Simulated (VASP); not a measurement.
# SnO in VASP: further runs, part 2 of 2

VASP 6.6.1. Earlier steps stand in the parts before.

**4. Single point, PBE+D3(BJ) (a layer taken out of the bulk)**

INCAR reads:

```
SYSTEM = SnO
PREC = Accurate
ENCUT = 1000
EDIFF = 1E-6
ISMEAR = 0
SIGMA = 0.02
LREAL = .False.
LASPH = .True.
NELM = 120
ALGO = Normal
ISIF = 2
LWAVE = .False.
LCHARG = .False.
LDIPOL = .True.
IDIPOL = 3
DIPOL = 0.5 0.5 0.500
GGA = PE
IVDW = 12
NBANDS = 28
GGA_COMPAT = .False.
NELMDL = -8
```

KPOINTS reads:

```
regular mesh
0
Gamma
  6 6 1
  0 0 0
```

POSCAR reads:

```
SnO
1.0
    3.8205604524      0.0000000000      0.0000000000
    0.0000000000      3.8205604524      0.0000000000
    0.0000000000      0.0000000000     30.6334027017
Sn O
2 2
Direct
    0.5000000000      0.0000000000      0.4614138404
    0.0000000000      0.5000000000      0.5385861596
    0.0000000000      0.0000000000      0.5000000000
    0.5000000000      0.5000000000      0.5000000000
```

Potentials or basis: VASP PAW PBE potentials, release 64 (Sn_d, O_h).

Started as:

```bash
$ cat potpaw_PBE.64/Sn_d/POTCAR potpaw_PBE.64/O_h/POTCAR > POTCAR
$ mpirun -np 1 vasp_std > vasp.out
```

OUTCAR:

```text
SYSTEM = SnO
   PREC = Accurate
   ENCUT = 1000
   EDIFF = 1E-6
   ISMEAR = 0
   LREAL = .False.
   LASPH = .True.
   NELM = 120
   ISIF = 2
   GGA = PE
   IVDW = 12
   NELMDL = -8
 IVDW          = 12

 ion  position               nearest neighbor table
   1  0.500  0.000  0.461-   3 2.25   4 2.25   4 2.25   3 2.25   2 3.59   2 3.59   2 3.59   2 3.59

   2  0.000  0.500  0.539-   3 2.25   4 2.25   3 2.25   4 2.25   1 3.59   1 3.59   1 3.59   1 3.59

   3  0.000  0.000  0.500-   1 2.25   2 2.25   2 2.25   1 2.25
   4  0.500  0.500  0.500-   1 2.25   2 2.25   1 2.25   2 2.25

  LATTYP: Found a simple tetragonal cell.
 ALAT       =     3.8205604524
 C/A-ratio  =     8.0180389980

  Lattice vectors:

 A1 = (   3.8205604524,   0.0000000000,   0.0000000000)
 A2 = (   0.0000000000,   3.8205604524,   0.0000000000)
 A3 = (   0.0000000000,   0.0000000000,  30.6334027017)

Analysis of symmetry for initial positions (statically):
=====================================================================
 Subroutine PRICEL returns:
 Original cell was already a primitive cell.

[... 166 lines left out ...]
 cond. band min:      -0.4816008915   @ k =   0.0000   0.0000   0.0000
 fundamental gap:      3.0933875658
 Fermi energy:        -3.4281217065

 k-point     1 :       0.0000    0.0000    0.0000
  band No.  band energies     occupation
      1     -24.1564      2.00000
      2     -23.7971      2.00000
      3     -23.7588      2.00000
      4     -23.7588      2.00000
      5     -23.7437      2.00000
      6     -23.7136      2.00000
[... 299 lines left out ...]
     27       3.9395      0.00000
     28       3.9395      0.00000

------------------------ aborting loop because EDIFF is reached ----------------------------------------

 vacuum level on the upper side and lower side of the slab       (xc-potential included)        -0.005        -0.005

 Edisp (eV)   -0.54840

 E8    (eV) :    -0.2480

  FORCE on cell =-STRESS in cart. coord.  units (eV):
  Direction    XX          YY          ZZ          XY          YZ          ZX
  --------------------------------------------------------------------------------------
  -------------------------------------------------------------------------------------
  Total       0.13838     0.13838     0.19168     0.00000    -0.00000     0.00000
  in kB       0.49583     0.49583     0.68680     0.00000    -0.00000     0.00000
  external pressure =        0.56 kB  Pullay stress =        0.00 kB

 VOLUME and BASIS-vectors are now :
 -----------------------------------------------------------------------------
  energy-cutoff  :     1000.00
  volume of cell :      447.15
      direct lattice vectors                 reciprocal lattice vectors
     3.820560452  0.000000000  0.000000000     0.261741703  0.000000000  0.000000000
     0.000000000  3.820560452  0.000000000     0.000000000  0.261741703  0.000000000
     0.000000000  0.000000000 30.633402702     0.000000000  0.000000000  0.032644105

 POSITION                                       TOTAL-FORCE (eV/Angst)
 -----------------------------------------------------------------------------------
      1.91028      0.00000     14.13468         0.000000      0.000000     -0.077816
      0.00000      1.91028     16.49873         0.000000      0.000000      0.077816
      0.00000      0.00000     15.31670         0.000000      0.000000      0.000000
      1.91028      1.91028     15.31670        -0.000000     -0.000000      0.000000
 -----------------------------------------------------------------------------------
    total drift:                               -0.000000      0.000000     -0.000000

  FREE ENERGIE OF THE ION-ELECTRON SYSTEM (eV)
  ---------------------------------------------------
  free  energy   TOTEN  =       -23.1413533585 eV

  energy  without entropy=      -23.1413533585  energy(sigma->0) =      -23.14135336

 vacuum level on the upper side and lower side of the slab         1.818         1.818
```

Wall time 4.2 min (1 thread of AMD EPYC 9R45 (Zen 5), shared host); peak memory 1.1 GiB.

Results:

| Item | Value |
| --- | --- |
| Free energy | -23.1414 eV |
| Largest force | 0.078 eV/Å |
| Band gap on the k mesh | 3.09 eV (least direct gap 3.14 eV) |
| Dispersion energy per atom | -0.137 eV |

Forces in eV/Å, atoms in the order of the input:
```
Sn   0.000  0.000 -0.078
Sn   0.000  0.000  0.078
O    0.000  0.000  0.000
O    0.000  0.000  0.000
```

Caveat: the cell differs from its parent crystal (a layer taken out of the bulk); spin-orbit coupling is left out, which moves the levels of the heavy elements.

**5. Single point, PBE+D3(BJ) (biaxial strain +0.020, then relaxed in part)**

INCAR reads:

```
SYSTEM = SnO
PREC = Accurate ; ENCUT = 1000
EDIFF = 1E-6 ; ISMEAR = 0
SIGMA = 0.02 ; LREAL = .FALSE.
LASPH = .TRUE. ; NELM = 120
ALGO = Normal ; ISIF = 2
LWAVE = .FALSE. ; LCHARG = .FALSE.
LDIPOL = .TRUE. ; IDIPOL = 3
DIPOL = 0.5 0.5 0.500 ; GGA = PE
IVDW = 12 ; NBANDS = 28
GGA_COMPAT = .FALSE. ; NELMDL = -8
```

KPOINTS reads:

```
Automatic mesh
0
G
  6 6 1
  0 0 0
```

POSCAR reads:

```
SnO
1.0
    3.8969716615      0.0000000000      0.0000000000
    0.0000000000      3.8969716615      0.0000000000
    0.0000000000      0.0000000000     30.6334027017
Sn O
2 2
Direct
    0.5000000000      0.0000000000      0.4622471806
    0.0000000000      0.5000000000      0.5377528194
    0.0000000000      0.0000000000      0.5000000000
    0.5000000000      0.5000000000      0.5000000000
```

Started as:

```bash
$ cat potpaw_PBE.64/Sn_d/POTCAR potpaw_PBE.64/O_h/POTCAR > POTCAR
$ mpirun -np 1 vasp_std > vasp.out
```

Run time: 7.4 min. Hardware: 1 thread of Intel Xeon 6975P-C (Granite Rapids), shared host; peak memory 1.1 GiB.

The run converged. Its results:

```
Free energy                : -23.1169 eV
Largest force              : 0.079 eV/Å
Band gap on the k mesh     : 2.81 eV (least direct gap 2.83 eV)
Dispersion energy per atom : -0.132 eV
```

Forces in eV/Å, atoms in the order of the input:
```
Sn   0.000  0.000 -0.079
Sn   0.000  0.000  0.079
O    0.000  0.000  0.000
O    0.000  0.000  0.000
```

Levels at points of the mesh, in eV from the valence-band top:
| k point | band 16 | band 17 | band 18 | band 19 | band 20 | band 21 | band 22 | band 23 | band 24 | band 25 |
| --- | --- | --- | --- | --- | --- | --- | --- | --- | --- | --- |
| (0.00, 0.00, 0.00) | -3.74 | -2.07 | -1.82 | -1.82 | -0.02 | 2.81 | 2.84 | 5.11 | 5.16 | 5.45 |
| (0.50, 0.00, 0.00) | -3.64 | -3.36 | -3.36 | -0.54 | -0.54 | 3.24 | 3.24 | 5.46 | 5.46 | 6.99 |
| (0.50, 0.50, 0.00) | -3.74 | -1.18 | -1.18 | -0.74 | -0.74 | 3.07 | 3.07 | 5.18 | 5.18 | 6.54 |

Caveat: the cell differs from its parent crystal (biaxial strain +0.020, then relaxed in part); spin-orbit coupling is left out, which moves the levels of the heavy elements.

**6. Summary**

```csv
task,potentials or basis,cell,cutoff (eV),gap on the mesh (eV),largest force (eV/Å)
single point,"VASP PAW PBE potentials, release 64 (Sn_d, O_h)","a = 3.668, b = 3.668, c = 30.633 Å, 4 atoms, atomic positions A",1000,3.14,0.09
relaxation of the atoms,"VASP PAW PBE potentials, release 64 (Sn_d, O)","atoms relaxed from a = 3.821, b = 3.821, c = 42.056 Å, 8 atoms, atomic positions B",520,1.08,-
single point,"VASP PAW PBE potentials, release 64 (Sn_d, O_h)","a = 3.821, b = 3.821, c = 30.633 Å, 4 atoms, atomic positions C",1000,3.09,0.08
single point,"VASP PAW PBE potentials, release 64 (Sn_d, O_h)","a = 3.897, b = 3.897, c = 30.633 Å, 4 atoms, atomic positions D",1000,2.81,0.08
```

Alike in all rows: level PBE+D3(BJ); no spin polarisation; k mesh 6 × 6 × 1; smearing gaussian 0.02 eV.

Caveats: spin-orbit coupling is left out, which moves the levels of the heavy elements.

Absolute energies hang on the potentials; compare differences alone.
